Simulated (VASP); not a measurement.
# GdO (F-43m) in VASP: notebook

GdO is run at these levels: PBEsol+U; tasks: single point.

Program: VASP 6.6.1. These are calculated values, not measurements. Logs are shortened: lines on timing, memory, paths and dates and some standing lists are left out, and cuts for length are marked.

## (1) The cell of the first run

It takes space group F-43m (No. 216, cubic). Conventional cell: a = 5.400 Å, b = 5.400 Å, c = 5.400 Å, α = 90.00°, β = 90.00°, γ = 90.00°. Within 3.1 Å of Gd (site symmetry -43m) lie 4 O at 2.34 Å. Within 3.1 Å of O (site symmetry -43m) lie 4 Gd at 2.34 Å.

## (2) Single point, PBEsol+U, collinear spin, ferromagnetic start

File INCAR:

```
SYSTEM = GdO
ALGO = Normal ; EDIFF = 1E-6
ENCUT = 600 ; GGA = PS
GGA_COMPAT = .False. ; ISIF = 2
ISMEAR = 0 ; ISPIN = 2
LASPH = .True. ; LCHARG = .False.
LDAU = .True. ; LDAUJ = 0 0
LDAUL = 3 -1 ; LDAUPRINT = 1
LDAUTYPE = 2 ; LDAUU = 1 0
LMAXMIX = 6 ; LORBIT = 11
LREAL = .False. ; LWAVE = .False.
MAGMOM = 7 7 0 0 ; NBANDS = 36
NELM = 200 ; PREC = Accurate
SIGMA = 0.05
```

File KPOINTS:

```
k-points
0
Gamma
  6 6 6
  0 0 0
```

File POSCAR:

```
GdO
1.0
    0.0000000000      2.7000000000      2.7000000000
    2.7000000000      0.0000000000      2.7000000000
    5.4000000000      5.4000000000      0.0000000000
Gd O
2 2
Direct
    0.0000000000      0.0000000000      0.0000000000
    0.0000000000      0.0000000000      0.5000000000
    0.2500000000      0.2500000000      0.1250000000
    0.2500000000      0.2500000000      0.6250000000
```

Potentials or basis: VASP PAW PBE potentials, release 64 (Gd, O).

Launch:

```
cat potpaw_PBE.64/Gd/POTCAR potpaw_PBE.64/O/POTCAR > POTCAR
mpirun -np 1 vasp_std > vasp.out
```

OUTCAR:

```text
SYSTEM = GdO
   EDIFF = 1E-6
   ENCUT = 600
   GGA = PS
   ISIF = 2
   ISMEAR = 0
   ISPIN = 2
   LASPH = .True.
   LORBIT = 11
   LREAL = .False.
   NELM = 200
   PREC = Accurate

 ion  position               nearest neighbor table
   1  0.000  0.000  0.000-   3 2.34   4 2.34   3 2.34   3 2.34
   2  0.000  0.000  0.500-   4 2.34   3 2.34   4 2.34   4 2.34
   3  0.250  0.250  0.125-   1 2.34   1 2.34   1 2.34   2 2.34
   4  0.250  0.250  0.625-   2 2.34   2 2.34   1 2.34   2 2.34

  LATTYP: Found a trigonal (rhomboedric) cell.
 ALAT       =     6.6136223055
 COS(alpha) =     0.8333333333

  Lattice vectors:

 A1 = (   5.4000000000,   2.7000000000,  -2.7000000000)
 A2 = (   2.7000000000,   2.7000000000,  -5.4000000000)
 A3 = (   2.7000000000,   5.4000000000,  -2.7000000000)

Analysis of symmetry for initial positions (statically):
=====================================================================
 Subroutine PRICEL returns following result:

  LATTYP: Found a face centered cubic cell.
 ALAT       =     5.4000000000
[... 12 lines left out ...]
 Subroutine GETGRP returns: Found  6 space group operations
 (whereof  6 operations were pure point group operations)
 out of a pool of 12 trial point group operations.

The static configuration has the point symmetry C_3v.

Analysis of symmetry for dynamics (positions and initial velocities):
=====================================================================
 Subroutine PRICEL returns following result:

  LATTYP: Found a face centered cubic cell.
 ALAT       =     5.4000000000
[... 12 lines left out ...]
 Subroutine GETGRP returns: Found  6 space group operations
 (whereof  6 operations were pure point group operations)
 out of a pool of 12 trial point group operations.

The dynamic configuration has the point symmetry C_3v.

Analysis of structural, dynamic, and magnetic symmetry:
=====================================================================
 Subroutine PRICEL returns following result:

  LATTYP: Found a face centered cubic cell.
[... 237 lines left out ...]
  o =  0.9896  v =  0.2547 -0.0000 -0.3219  0.0000  0.3184 -0.8165  0.2520  0.0000  0.0000  0.0000  0.0000  0.0000  0.0000  0.0000      0.0000  0.0000  0.0000  0.0000  0.0000  0.0000  0.0000  0.0000  0.0000  0.0000  0.0000  0.0000  0.0000  0.0000
  o =  0.9896  v = -0.4303 -0.0000  0.5595 -0.0048  0.5615 -0.0025  0.4319  0.0000  0.0000  0.0000  0.0000  0.0000  0.0000  0.0000      0.0000  0.0000  0.0000  0.0000  0.0000  0.0000  0.0000  0.0000  0.0000  0.0000  0.0000  0.0000  0.0000  0.0000
  o =  0.9896  v = -0.3536 -0.0000  0.4564  0.0000 -0.4564 -0.5774 -0.3536  0.0000  0.0000  0.0000  0.0000  0.0000  0.0000  0.0000      0.0000  0.0000  0.0000  0.0000  0.0000  0.0000  0.0000  0.0000  0.0000  0.0000  0.0000  0.0000  0.0000  0.0000
  o =  0.9924  v =  0.0067 -0.9999  0.0052  0.0085  0.0052  0.0000 -0.0067  0.0000  0.0000  0.0000  0.0000  0.0000  0.0000  0.0000      0.0000  0.0000  0.0000  0.0000  0.0000  0.0000  0.0000  0.0000  0.0000  0.0000  0.0000  0.0000  0.0000  0.0000

 number of electron      48.0000008 magnetization      15.4830163

 Free energy of the ion-electron system (eV)
  ---------------------------------------------------
  ext. energy  EPLUGINS =         0.00000000
  ---------------------------------------------------
  free energy    TOTEN  =       -45.16888713 eV

  energy without entropy =      -45.16282911  energy(sigma->0) =      -45.16585812

 E-fermi :   3.9550     XC(G=0): -10.2935

 val. band max:        3.9544873640   @ k =  -0.1667   0.0000   0.3333
 cond. band min:       3.9567433152   @ k =   0.5000   0.1667   0.1667
 fundamental gap:      0.0022559512
 Fermi energy:         3.9549756773

 spin component 1

 k-point     1 :       0.0000    0.0000    0.0000
  band No.  band energies     occupation
      1     -41.7847      1.00000
      2     -41.7471      1.00000
      3     -19.8971      1.00000
      4     -19.0916      1.00000
      5     -19.0916      1.00000
      6     -19.0147      1.00000
[... 1865 lines left out ...]
     35       8.0860      0.00000
     36       8.0860      0.00000

 [... further k-points ...]

------------------------ aborting loop because EDIFF is reached ----------------------------------------

  FORCE on cell =-STRESS in cart. coord.  units (eV):
  Direction    XX          YY          ZZ          XY          YZ          ZX
  --------------------------------------------------------------------------------------
  -------------------------------------------------------------------------------------
  Total       -2.2094521     -2.2094521     -2.2094521     -0.0170561      0.0170561      0.0170561
  in kB      -44.9618209    -44.9618209    -44.9618209     -0.3470884      0.3470884      0.3470884
  external PRESSURE =     -44.9618209 kB  Pullay stress =       0.0000000 kB

 VOLUME and BASIS-vectors are now :
 -----------------------------------------------------------------------------
  energy-cutoff  :      600.00
  volume of cell :       78.73
      direct lattice vectors                 reciprocal lattice vectors
     0.000000000  2.700000000  2.700000000    -0.185185185  0.185185185  0.185185185
     2.700000000  0.000000000  2.700000000     0.185185185 -0.185185185  0.185185185
     5.400000000  5.400000000  0.000000000     0.092592593  0.092592593 -0.092592593

 POSITION                                       TOTAL-FORCE (eV/Angst)
 -----------------------------------------------------------------------------------
      0.00000      0.00000      0.00000         0.010107      0.010107     -0.010107
      2.70000      2.70000      0.00000         0.010107      0.010107     -0.010107
      1.35000      1.35000      1.35000        -0.010107     -0.010107      0.010107
      4.05000      4.05000      1.35000        -0.010107     -0.010107      0.010107
 -----------------------------------------------------------------------------------
    total drift:                               -0.000157     -0.000157      0.000157

  FREE ENERGIE OF THE ION-ELECTRON SYSTEM (eV)
  ---------------------------------------------------
  free  energy   TOTEN  =       -45.1688871330 eV

  energy  without entropy=      -45.1628291138  energy(sigma->0) =      -45.16585812

 total charge

# of ion       s       p       d       f       tot
--------------------------------------------------
    1        2.032   5.618   0.498   7.016  15.163
    2        2.032   5.618   0.498   7.016  15.163
    3        1.560   3.412   0.000   0.000   4.972
    4        1.560   3.412   0.000   0.000   4.972
--------------------------------------------------
tot          7.185  18.059   0.995  14.032  40.270

 magnetization (x)

# of ion       s       p       d       f       tot
--------------------------------------------------
    1        0.004  -0.047   0.197   6.826   6.980
    2        0.004  -0.047   0.197   6.826   6.980
    3        0.003  -0.013   0.000   0.000  -0.010
    4        0.003  -0.013   0.000   0.000  -0.010
--------------------------------------------------
tot          0.015  -0.120   0.393  13.652  13.940
```

stdout:

```text
POSCAR found type information on POSCAR GdO
 POSCAR found :  2 types and       4 ions
 scaLAPACK will be used
 -----------------------------------------------------------------------------
|                                                                             |
|                                                                             |
|     You enforced a specific xc type in the INCAR file but a different       |
|     I HOPE YOU KNOW WHAT YOU ARE DOING!                                     |
|                                                                             |
 -----------------------------------------------------------------------------

 LDA part: xc-table for (Slater+PW92), standard interpolation
 POSCAR, INCAR and KPOINTS ok, starting setup
 FFT: planning ... GRIDC
 FFT: planning ... GRID_SOFT
 FFT: planning ... GRID
 WAVECAR not read
 entering main loop
```

Run time: 30 min. Hardware: 1 thread of Oxide Virtual Turin-like, shared host; peak memory 0.38 GiB.

What came out:

```
Free energy                                           : -45.1689 eV
Pressure                                              : -4.5 GPa
Net moment                                            : 15.48 μB per cell
Site moments                                          : Gd +6.98; O -0.01 μB
Valence electrons inside the program's atomic spheres : Gd 15.16; O 4.97
```

Eigenvalues of the final occupation matrices:
| site | spin | trace | eigenvalues |
| --- | --- | --- | --- |
| site 1 f | 1 | 6.93 | 0.99 0.99 0.99 0.99 0.99 0.99 0.99 |
| site 1 f | 2 | 0.10 | 0.01 0.01 0.01 0.01 0.01 0.01 0.06 |
| site 2 f | 1 | 6.93 | 0.99 0.99 0.99 0.99 0.99 0.99 0.99 |
| site 2 f | 2 | 0.10 | 0.01 0.01 0.01 0.01 0.01 0.01 0.06 |

Caveat: the cell stands under tension; the PAW data sets were made with another functional, which shifts forces and pressure a little; spin-orbit coupling is left out, which moves the levels of the heavy elements. The state reached can hang on the start; a lower one may exist.

## (3) Single point, PBEsol+U, collinear spin, ferromagnetic start

File INCAR:

```
PREC = Accurate ; ENCUT = 600
EDIFF = 1E-6 ; ISMEAR = 0
SIGMA = 0.05 ; LREAL = False
LASPH = True ; NELM = 200
ALGO = Normal ; ISIF = 2
LWAVE = False ; LCHARG = True
ISPIN = 2 ; MAGMOM = 7.61 7.61 0 0
LORBIT = 11 ; LMAXMIX = 6
LDAU = True ; LDAUTYPE = 2
LDAUL = 3 -1 ; LDAUU = 1 0
LDAUJ = 0 0 ; LDAUPRINT = 1
GGA = PS ; LELF = True
LVHAR = True ; NBANDS = 36
GGA_COMPAT = False
```

File KPOINTS:

```
Automatic mesh
0
Gamma
  6 6 6
```

POSCAR is that of step 2.

Potentials or basis: VASP PAW PBE potentials, release 64 (Gd, O).

Launch:

```
cat potpaw_PBE.64/Gd/POTCAR potpaw_PBE.64/O/POTCAR > POTCAR
mpirun -np 1 vasp_std > vasp.out
```

OUTCAR:

```text
PREC = Accurate
   ENCUT = 600
   EDIFF = 1E-6
   ISMEAR = 0
   LREAL = False
   LASPH = True
   NELM = 200
   ISIF = 2
   ISPIN = 2
   LORBIT = 11
   GGA = PS

 ion  position               nearest neighbor table
   1  0.000  0.000  0.000-   3 2.34   4 2.34   3 2.34   3 2.34
   2  0.000  0.000  0.500-   4 2.34   3 2.34   4 2.34   4 2.34
   3  0.250  0.250  0.125-   1 2.34   1 2.34   1 2.34   2 2.34
   4  0.250  0.250  0.625-   2 2.34   2 2.34   1 2.34   2 2.34

[... 2217 lines left out ...]
     0.000000000  2.700000000  2.700000000    -0.185185185  0.185185185  0.185185185
     2.700000000  0.000000000  2.700000000     0.185185185 -0.185185185  0.185185185
     5.400000000  5.400000000  0.000000000     0.092592593  0.092592593 -0.092592593

 POSITION                                       TOTAL-FORCE (eV/Angst)
 -----------------------------------------------------------------------------------
      0.00000      0.00000      0.00000         0.010192      0.010192     -0.010192
      2.70000      2.70000      0.00000         0.010192      0.010192     -0.010192
      1.35000      1.35000      1.35000        -0.010192     -0.010192      0.010192
      4.05000      4.05000      1.35000        -0.010192     -0.010192      0.010192
 -----------------------------------------------------------------------------------
    total drift:                                0.000026      0.000026     -0.000026

  FREE ENERGIE OF THE ION-ELECTRON SYSTEM (eV)
  ---------------------------------------------------
  free  energy   TOTEN  =       -45.1688843923 eV

  energy  without entropy=      -45.1628249129  energy(sigma->0) =      -45.16585465

 total charge

# of ion       s       p       d       f       tot
--------------------------------------------------
    1        2.032   5.618   0.498   7.016  15.164
    2        2.032   5.618   0.498   7.016  15.164
    3        1.560   3.411   0.000   0.000   4.971
    4        1.560   3.411   0.000   0.000   4.971
--------------------------------------------------
tot          7.185  18.058   0.995  14.032  40.270

 magnetization (x)

# of ion       s       p       d       f       tot
--------------------------------------------------
    1        0.004  -0.047   0.197   6.826   6.980
    2        0.004  -0.047   0.197   6.826   6.980
    3        0.003  -0.013   0.000   0.000  -0.010
    4        0.003  -0.013   0.000   0.000  -0.010
--------------------------------------------------
tot          0.015  -0.121   0.393  13.652  13.939
```

stdout:

```text
POSCAR found type information on POSCAR GdO
 POSCAR found :  2 types and       4 ions
 scaLAPACK will be used
 -----------------------------------------------------------------------------
|                                                                             |
|                                                                             |
|     You enforced a specific xc type in the INCAR file but a different       |
|     I HOPE YOU KNOW WHAT YOU ARE DOING!                                     |
|                                                                             |
 -----------------------------------------------------------------------------

 LDA part: xc-table for (Slater+PW92), standard interpolation
 POSCAR, INCAR and KPOINTS ok, starting setup
 FFT: planning ... GRIDC
 FFT: planning ... GRID_SOFT
 FFT: planning ... GRID
 WAVECAR not read
 entering main loop
```

Wall time 22 min (1 thread of Oxide Virtual Turin-like, shared host); peak memory 0.38 GiB.

What came out:

| Quantity | Value |
| --- | --- |
| Free energy | -45.1689 eV |
| Pressure | -4.5 GPa |
| Net moment | 15.48 μB per cell |
| Site moments | Gd +6.98; O -0.01 μB |
| Valence electrons inside the program's atomic spheres | Gd 15.16; O 4.97 |

Eigenvalues of the final occupation matrices:
```tsv
site	spin	trace	eigenvalues
site 1 f	1	6.93	0.99 0.99 0.99 0.99 0.99 0.99 0.99
site 1 f	2	0.10	0.01 0.01 0.01 0.01 0.01 0.01 0.06
site 2 f	1	6.93	0.99 0.99 0.99 0.99 0.99 0.99 0.99
site 2 f	2	0.10	0.01 0.01 0.01 0.01 0.01 0.01 0.06
```

Caveat: the cell stands under tension; the PAW data sets were made with another functional, which shifts forces and pressure a little; spin-orbit coupling is left out, which moves the levels of the heavy elements. The state reached can hang on the start; a lower one may exist.
